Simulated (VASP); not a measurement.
# SbAs in VASP: a series of runs

SbAs is run at these levels: PBE+D3(BJ); tasks: single point.

Program: VASP 6.6.1. These are calculated values, not measurements. Logs are shortened: lines on timing, memory, paths and dates and some standing lists are left out, and cuts for length are marked.

## 1. The cell of the first run

The cell holds a slab with vacuum, 2 atoms: a = 3.732 Å, b = 3.732 Å, c = 28.000 Å, α = 90.00°, β = 90.00°, γ = 120.00°.

## 2. Single point, PBE+D3(BJ)

Input file INCAR:

```
ALGO     = Normal         # electronic algorithm
DIPOL    = 0.5 0.5 0.500
EDIFF    = 1E-6           # SCF threshold, eV
ENCUT    = 400            # plane-wave cutoff, eV
GGA      = PE             # functional
GGA_COMPAT= F            
IDIPOL   = 3            
ISIF     = 2              # what is computed and relaxed
ISMEAR   = 0              # smearing method
IVDW     = 12             # dispersion correction
LASPH    = T              # aspherical terms in the spheres
LCHARG   = F              # write CHGCAR
LDIPOL   = T            
LREAL    = F              # projectors in reciprocal space
LWAVE    = F              # write WAVECAR
NBANDS   = 12             # bands
NELM     = 120            # most SCF steps
NELMDL   = -8           
PREC     = Accurate       # precision mode
SIGMA    = 0.1            # smearing width, eV
```

Input file KPOINTS:

```
k-points
0
Gamma
  6 6 1
```

Input file POSCAR:

```
SbAs
1.0
    3.7320928445      0.0000000000      0.0000000000
   -1.8660464223      3.2320872126      0.0000000000
    0.0000000000      0.0000000000     28.0000000000
As Sb
1 1
Direct
    0.3333333333      0.6666666667      0.5253392857
    0.6666666667      0.3333333333      0.4746607143
```

Potentials or basis: VASP PAW PBE potentials, release 64 (As, Sb).

On the command line:

```
> cat potpaw_PBE.64/As/POTCAR potpaw_PBE.64/Sb/POTCAR > POTCAR
> mpirun -np 1 vasp_std > vasp.out
```

OUTCAR:

```text
EDIFF = 1E-6
   ENCUT = 400
   GGA = PE
   ISIF = 2
   ISMEAR = 0
   IVDW = 12
   LASPH = T
   LREAL = F
   NELM = 120
   NELMDL = -8
   PREC = Accurate
 IVDW          = 12

 ion  position               nearest neighbor table
   1  0.333  0.667  0.525-   2 2.58   2 2.58   2 2.58
   2  0.667  0.333  0.475-   1 2.58   1 2.58   1 2.58

  LATTYP: Found a hexagonal cell.
 ALAT       =     3.7320928445
 C/A-ratio  =     7.5024928818

  Lattice vectors:

 A1 = (   3.7320928445,   0.0000000000,   0.0000000000)
 A2 = (  -1.8660464223,   3.2320872126,   0.0000000000)
 A3 = (   0.0000000000,   0.0000000000,  28.0000000000)

Analysis of symmetry for initial positions (statically):
=====================================================================
 Subroutine PRICEL returns:
 Original cell was already a primitive cell.

 Routine SETGRP: Setting up the symmetry group for a
 hexagonal supercell.

 Subroutine GETGRP returns: Found  6 space group operations
 (whereof  6 operations were pure point group operations)
 out of a pool of 24 trial point group operations.

The static configuration has the point symmetry C_3v.

Analysis of symmetry for dynamics (positions and initial velocities):
=====================================================================
 Subroutine PRICEL returns:
 Original cell was already a primitive cell.

 Routine SETGRP: Setting up the symmetry group for a
 hexagonal supercell.

 Subroutine GETGRP returns: Found  6 space group operations
 (whereof  6 operations were pure point group operations)
 out of a pool of 24 trial point group operations.

The dynamic configuration has the point symmetry C_3v.

 Subroutine INISYM returns: Found  6 space group operations
 (whereof  6 operations are pure point group operations),
 and found     1 'primitive' translations

----------------------------------------------------------------------------------------

                                     Primitive cell

  volume of cell :     337.7486

  direct lattice vectors                    reciprocal lattice vectors
     3.732092844  0.000000000  0.000000000     0.267946174  0.154698796  0.000000000
    -1.866046422  3.232087213  0.000000000     0.000000000  0.309397592  0.000000000
     0.000000000  0.000000000 28.000000000     0.000000000  0.000000000  0.035714286

  length of vectors
     3.732092844  3.732092845 28.000000000     0.309397592  0.309397592  0.035714286

  position of ions in fractional coordinates (direct lattice)
     0.333333333  0.666666667  0.525339286
     0.666666667  0.333333333  0.474660714

  ion indices of the primitive-cell ions
   primitive index   ion index
                 1           1
                 2           2

----------------------------------------------------------------------------------------

 KPOINTS: k-points

Automatic generation of k-mesh.
 Grid dimensions read from file:
 generate k-points for:    6    6    1

 Generating k-lattice:

  Cartesian coordinates                     Fractional coordinates (reciprocal lattice)
     0.044657696  0.025783133  0.000000000     0.166666667 -0.000000000  0.000000000
     0.000000000  0.051566265  0.000000000     0.000000000  0.166666667  0.000000000
     0.000000000  0.000000000  0.035714286     0.000000000  0.000000000  1.000000000

  Length of vectors
     0.051566265  0.051566265  0.035714286

  Shift w.r.t. Gamma in fractional coordinates (k-lattice)
     0.000000000  0.000000000  0.000000000

 Subroutine IBZKPT returns following result:
 ===========================================

 Found      7 irreducible k-points:

 Following reciprocal coordinates:
            Coordinates               Weight
  0.000000  0.000000  0.000000      1.000000
  0.166667 -0.000000  0.000000      6.000000
  0.333333 -0.000000  0.000000      6.000000
  0.500000  0.000000  0.000000      3.000000
  0.166667  0.166667  0.000000      6.000000
  0.333333  0.166667  0.000000     12.000000
  0.333333  0.333333  0.000000      2.000000
   k-points           NKPTS =      7   k-points in BZ     NKDIM =      7   number of bands    NBANDS=     12
   number of dos      NEDOS =    301   number of ions     NIONS =      2
   total plane-waves  NPLWV = 110592
   dimension x,y,z NGX =    24 NGY =   24 NGZ =  192
   dimension x,y,z NGXF=    48 NGYF=   48 NGZF=  384
   ions per type =               1   1
   NGX,Y,Z   is equivalent  to a cutoff of  10.69, 10.69, 11.40 a.u.
   NGXF,Y,Z  is equivalent  to a cutoff of  21.38, 21.38, 22.80 a.u.
 SYSTEM =  unknown system
   PREC   = accura    normal or accurate (medium, high low for compatibility)
   ISTART =      0    job   : 0-new  1-cont  2-samecut
   ICHARG =      2    charge: 1-file 2-atom 10-const
   ISPIN  =      1    spin polarized calculation?
   LNONCOLLINEAR =      F non collinear calculations
   LSORBIT =      F    spin-orbit coupling
   LASPH  =      T    aspherical Exc in radial PAW
   ENCUT  =  400.0 eV  29.40 Ry    5.42 a.u.   6.09  6.09 45.66*2*pi/ulx,y,z
   NELM   =    120;   NELMIN=  2; NELMDL= -8     # of ELM steps
   EDIFF  = 0.1E-05   stopping-criterion for ELM
   LREAL  =      F    real-space projection
   EDIFFG = 0.1E-04   stopping-criterion for IOM
   NSW    =      0    number of steps for IOM
   IBRION =     -1    ionic relax: 0-MD 1-quasi-New 2-CG
   NFREE  =      0    steps in history (QN), initial steepest desc. (CG)
   ISIF   =      2    stress and relaxation
   ISYM   =      2    0-nonsym 1-usesym 2-fastsym
   POTIM  = 0.5000    time-step for ionic-motion
   TEBEG  =    0.0;   TEEND  =   0.0 temperature during run
   PSTRESS=    0.0 pullay stress
   NELECT =      10.0000    total number of electrons
   NUPDOWN=      -1.0000    fix difference up-down
   EMIN   =  10.00;   EMAX   =-10.00  energy-range for DOS
   EFERMI =   0.00;   METHOD = LEGACY
   ISMEAR =     0;   SIGMA  =   0.10  broadening in eV -4-tet -1-fermi 0-gaus
   EFERMI_NEDOS =   21; number of points for ismear=-14 and -15
   IALGO  =     38    algorithm
   IMIX   =      4    mixing-type and parameters
     AMIX     =   0.40;   BMIX     =  1.00
     AMIX_MAG =   1.60;   BMIX_MAG =  1.00
  volume/ion in A,a.u.               =     168.87      1139.62
  Fermi-wavevector in a.u.,A,eV,Ry     =   0.506458  0.957067  3.489894  0.256500
  Thomas-Fermi vector in A             =   1.517490
   LORBIT       =      0    0 simple, 1 ext, 2 COOP (PROOUT), +10 PAW based schemes
   GGA     = PE    functional components
   LHFCALC =     F    Hartree Fock is set to
   AEXX    =    0.0000 exact exchange contribution
   IVDW    =    12    specifies the selected vdW correction
   LEPSILON=     F    determine dielectric tensor
   LRPA    =     F    only Hartree local field effects (RPA)
 non-spin polarized calculation
 Gauss-broadening in eV      SIGMA  =   0.10
  energy-cutoff  :      400.00
  volume of cell :      337.75
 maximum number of plane-waves:      6222
   NGX = 13   NGY = 13   NGZ = 91

 dipolmoment           0.000000      0.000000     -0.000008 electrons x Angstroem

 number of electron      10.0000001 magnetization

 dipolmoment           0.000000      0.000000      0.018580 electrons x Angstroem

 Free energy of the ion-electron system (eV)
  ---------------------------------------------------
  ext. energy  EPLUGINS =         0.00000000
  ---------------------------------------------------
  free energy    TOTEN  =        -8.52073086 eV

  energy without entropy =       -8.52073086  energy(sigma->0) =       -8.52073086

 E-fermi :  -3.2854     XC(G=0):  -1.9533

 val. band max:       -3.7110146626   @ k =   0.0000   0.0000   0.0000
 cond. band min:      -2.0765953541   @ k =   0.3333  -0.0000   0.0000
 fundamental gap:      1.6344193085
 Fermi energy:        -3.2854448362

 k-point     1 :       0.0000    0.0000    0.0000
  band No.  band energies     occupation
      1     -16.7457      2.00000
      2     -10.1592      2.00000
      3      -4.0975      2.00000
      4      -3.7110      2.00000
      5      -3.7110      2.00000
      6      -1.5805      0.00000
      7      -0.0161      0.00000
      8      -0.0161      0.00000
      9       1.0035      0.00000
     10       1.4445      0.00000
     11       1.7471      0.00000
     12       2.0383      0.00000

 k-point     2 :       0.1667   -0.0000    0.0000
  band No.  band energies     occupation
      1     -16.3870      2.00000
      2     -10.1131      2.00000
      3      -5.8853      2.00000
      4      -4.3696      2.00000
      5      -3.9368      2.00000
      6      -1.3243      0.00000
      7       0.4818      0.00000
      8       0.6483      0.00000
      9       1.4636      0.00000
     10       1.8300      0.00000
     11       2.1353      0.00000
     12       2.4367      0.00000

 k-point     3 :       0.3333   -0.0000    0.0000
  band No.  band energies     occupation
      1     -15.3794      2.00000
      2     -10.8638      2.00000
      3      -7.2213      2.00000
      4      -5.2515      2.00000
      5      -4.2127      2.00000
      6      -2.0766      0.00000
      7       0.0853      0.00000
      8       1.0604      0.00000
      9       2.4032      0.00000
     10       2.7443      0.00000
     11       3.2263      0.00000
     12       3.5987      0.00000

 k-point     4 :       0.5000    0.0000    0.0000
  band No.  band energies     occupation
      1     -14.4285      2.00000
      2     -12.0800      2.00000
      3      -6.8752      2.00000
      4      -5.5915      2.00000
      5      -5.0536      2.00000
      6      -1.8501      0.00000
      7      -0.4359      0.00000
      8       1.0247      0.00000
      9       2.2117      0.00000
     10       4.2683      0.00000
     11       4.3314      0.00000
     12       4.7114      0.00000

 k-point     5 :       0.1667    0.1667    0.0000
  band No.  band energies     occupation
      1     -15.6963      2.00000
      2     -10.4424      2.00000
      3      -6.8769      2.00000
      4      -5.9364      2.00000
      5      -3.8884      2.00000
      6      -0.8402      0.00000
      7      -0.0699      0.00000
      8       1.0507      0.00000
      9       2.1241      0.00000
     10       2.4235      0.00000
     11       2.8224      0.00000
     12       3.2243      0.00000

 k-point     6 :       0.3333    0.1667    0.0000
  band No.  band energies     occupation
      1     -14.5285      2.00000
      2     -11.7405      2.00000
      3      -7.2626      2.00000
      4      -6.3324      2.00000
      5      -4.6556      2.00000
      6      -1.0856      0.00000
      7      -0.0477      0.00000
      8       0.7120      0.00000
      9       2.8388      0.00000
     10       3.6648      0.00000
     11       4.2869      0.00000
     12       4.5779      0.00000

 k-point     7 :       0.3333    0.3333    0.0000
  band No.  band energies     occupation
      1     -13.7978      2.00000
      2     -12.3671      2.00000
      3      -8.0823      2.00000
      4      -5.6854      2.00000
      5      -5.2340      2.00000
      6      -1.7570      0.00000
      7       0.5978      0.00000
      8       1.3915      0.00000
      9       3.9605      0.00000
     10       4.4995      0.00000
     11       5.0026      0.00000
     12       5.0561      0.00000

------------------------ aborting loop because EDIFF is reached ----------------------------------------

 vacuum level on the upper side and lower side of the slab       (xc-potential included)         0.130        -0.143

 Edisp (eV)   -0.47554

 E8    (eV) :    -0.2270

  FORCE on cell =-STRESS in cart. coord.  units (eV):
  Direction    XX          YY          ZZ          XY          YZ          ZX
  --------------------------------------------------------------------------------------
  -------------------------------------------------------------------------------------
  Total       2.36163     2.36163     2.43382    -0.00000     0.00000     0.00000
  in kB      11.20285    11.20285    11.54530    -0.00000     0.00000     0.00000
  external pressure =       11.32 kB  Pullay stress =        0.00 kB

 VOLUME and BASIS-vectors are now :
 -----------------------------------------------------------------------------
  energy-cutoff  :      400.00
  volume of cell :      337.75
      direct lattice vectors                 reciprocal lattice vectors
     3.732092844  0.000000000  0.000000000     0.267946174  0.154698796  0.000000000
    -1.866046422  3.232087213  0.000000000     0.000000000  0.309397592  0.000000000
     0.000000000  0.000000000 28.000000000     0.000000000  0.000000000  0.035714286

 POSITION                                       TOTAL-FORCE (eV/Angst)
 -----------------------------------------------------------------------------------
     -0.00000      2.15472     14.70950        -0.000000      0.000000      1.719596
      1.86605      1.07736     13.29050         0.000000      0.000000     -1.719596
 -----------------------------------------------------------------------------------
    total drift:                               -0.000000      0.000000     -0.000070

  FREE ENERGIE OF THE ION-ELECTRON SYSTEM (eV)
  ---------------------------------------------------
  free  energy   TOTEN  =        -8.9962659367 eV

  energy  without entropy=       -8.9962659367  energy(sigma->0) =       -8.99626594

 vacuum level on the upper side and lower side of the slab         1.798         1.519
```

Wall time 58 s (1 thread of Intel Xeon 8259CL, shared host); peak memory 0.32 GiB.

Results:

| Item | Value |
| --- | --- |
| Free energy | -8.9963 eV |
| Largest force | 1.720 eV/Å |
| Band gap on the k mesh | 1.63 eV, indirect (least direct gap 2.13 eV) |
| Dispersion energy per atom | -0.238 eV |

Forces on the atoms (eV/Å):
```
As   0.000  0.000  1.720
Sb   0.000  0.000 -1.720
```

Levels at points of the mesh, in eV from the valence-band top:
```
           k point  band 3  band 4  band 5  band 6  band 7  band 8
(0.00, 0.00, 0.00)   -0.39    0.00    0.00    2.13    3.69    3.69
(0.50, 0.00, 0.00)   -3.16   -1.88   -1.34    1.86    3.28    4.74
```

Caveat: spin-orbit coupling is left out, which moves the levels of the heavy elements.

## 3. Single point, PBE+D3(BJ)

This run uses another cell than the first one, of 177.95 Å³/atom, 1.054 times its volume.

Input file INCAR:

```
PREC = Accurate ; ENCUT = 400
EDIFF = 1E-6 ; ISMEAR = 0
SIGMA = 0.1 ; LREAL = False
LASPH = True ; NELM = 120
ALGO = Normal ; ISIF = 2
LWAVE = False ; LCHARG = False
LDIPOL = True ; IDIPOL = 3
DIPOL = 0.5 0.5 0.500 ; GGA = PE
IVDW = 12 ; NBANDS = 12
GGA_COMPAT = False ; NELMDL = -8
```

Input file KPOINTS:

```
Automatic mesh
0
Gamma
  6 6 1
```

Input file POSCAR:

```
SbAs
1.0
    3.8310124511      0.0000000000      0.0000000000
   -1.9155062256      3.3177541048      0.0000000000
    0.0000000000      0.0000000000     28.0000000000
As Sb
1 1
Direct
    0.3333333333      0.6666666667      0.5270520587
    0.6666666667      0.3333333333      0.4729479413
```

Potentials or basis: VASP PAW PBE potentials, release 64 (As, Sb).

On the command line:

```
> cat potpaw_PBE.64/As/POTCAR potpaw_PBE.64/Sb/POTCAR > POTCAR
> mpirun -np 1 vasp_std > vasp.out
```

It took 1.9 min on 1 thread of Intel Xeon 8259CL, shared host; peak memory 0.37 GiB.

The run converged. Its results:

```yaml
Free_energy: -9.1394 eV
Largest_force: 0.087 eV/Å
Band_gap_on_the_k_mesh: 1.44 eV, indirect (least direct gap 1.79 eV)
Dispersion_energy_per_atom: -0.224 eV
```

Forces in eV/Å, atoms in the order of the input:
```
As   0.000  0.000  0.087
Sb   0.000  0.000 -0.087
```

Levels at points of the mesh, in eV from the valence-band top:
```tsv
k point	band 3	band 4	band 5	band 6	band 7	band 8
(0.00, 0.00, 0.00)	-0.63	0.00	0.00	1.79	3.34	3.34
(0.50, 0.00, 0.00)	-3.22	-1.69	-1.51	1.75	2.85	4.10
```

Caveat: spin-orbit coupling is left out, which moves the levels of the heavy elements.

## 4. Single point, PBE+D3(BJ)

This run uses another cell than the first one, of 130.02 Å³/atom, 0.770 times its volume.

Input file INCAR:

```
SYSTEM = SbAs
ALGO = Normal
DIPOL = 0.5 0.5 0.256
EDIFF = 1E-6
ENCUT = 400
GGA = PE
GGA_COMPAT = .FALSE.
IDIPOL = 3
ISIF = 2
ISMEAR = 0
IVDW = 12
LASPH = .TRUE.
LCHARG = .TRUE.
LDIPOL = .TRUE.
LELF = .TRUE.
LREAL = .FALSE.
LVACPOTAV = .TRUE.
LVHAR = .TRUE.
LWAVE = .FALSE.
NBANDS = 12
NELM = 120
NELMDL = -8
PREC = Accurate
SIGMA = 0.05
```

Input file KPOINTS:

```
k-points
0
G
  9 9 1
  0 0 0
```

Input file POSCAR:

```
SbAs
1.0
    3.8235738405      0.0000000000      0.0000000000
   -1.9117869203      3.3113120791      0.0000000000
    0.0000000000      0.0000000000     20.5389611575
As Sb
1 1
Direct
    0.3333333333      0.6666666667      0.2930761947
    0.6666666667      0.3333333333      0.2190957939
```

On the command line:

```
> cat potpaw_PBE.64/As/POTCAR potpaw_PBE.64/Sb/POTCAR > POTCAR
> mpirun -np 1 vasp_std > vasp.out
```

Run time: 2 min. Hardware: 1 thread of Intel Xeon 8259CL, shared host; peak memory 0.32 GiB.

Results (log left out):

```
Free energy                : -9.1590 eV
Largest force              : 0.085 eV/Å
Band gap on the k mesh     : 1.41 eV, indirect (least direct gap 1.80 eV)
Dispersion energy per atom : -0.225 eV
```

Forces in eV/Å, atoms in the order of the input:
```
As   0.000  0.000  0.085
Sb   0.000  0.000 -0.085
```

Levels at points of the mesh, in eV from the valence-band top:
| k point | band 2 | band 3 | band 4 | band 5 | band 6 | band 7 | band 8 | band 9 |
| --- | --- | --- | --- | --- | --- | --- | --- | --- |
| (0.00, 0.00, 0.00) | -6.79 | -0.68 | 0.00 | 0.00 | 1.80 | 3.34 | 3.34 | 4.46 |

Caveat: spin-orbit coupling is left out, which moves the levels of the heavy elements.

## 5. Summary

| cell | k mesh | smearing | gap on the mesh (eV) | largest force (eV/Å) |
| --- | --- | --- | --- | --- |
| a = 3.732, b = 3.732, c = 28.000 Å, angles 90.0, 90.0, 120.0°, 2 atoms | 6 × 6 × 1 | gaussian 0.1 eV | 1.63 | 1.72 |
| a = 3.831, b = 3.831, c = 28.000 Å, angles 90.0, 90.0, 120.0°, 2 atoms | 6 × 6 × 1 | gaussian 0.1 eV | 1.44 | 0.09 |
| a = 3.824, b = 3.824, c = 20.539 Å, angles 90.0, 90.0, 120.0°, 2 atoms | 9 × 9 × 1 | gaussian 0.05 eV | 1.41 | 0.09 |

Alike in all rows: task single point; level PBE+D3(BJ); potentials or basis VASP PAW PBE potentials, release 64 (As, Sb); no spin polarisation; cutoff (eV) 400.

Caveats: spin-orbit coupling is left out, which moves the levels of the heavy elements.

Total energies depend on the potentials used, so only differences within one code and one set of settings carry meaning.
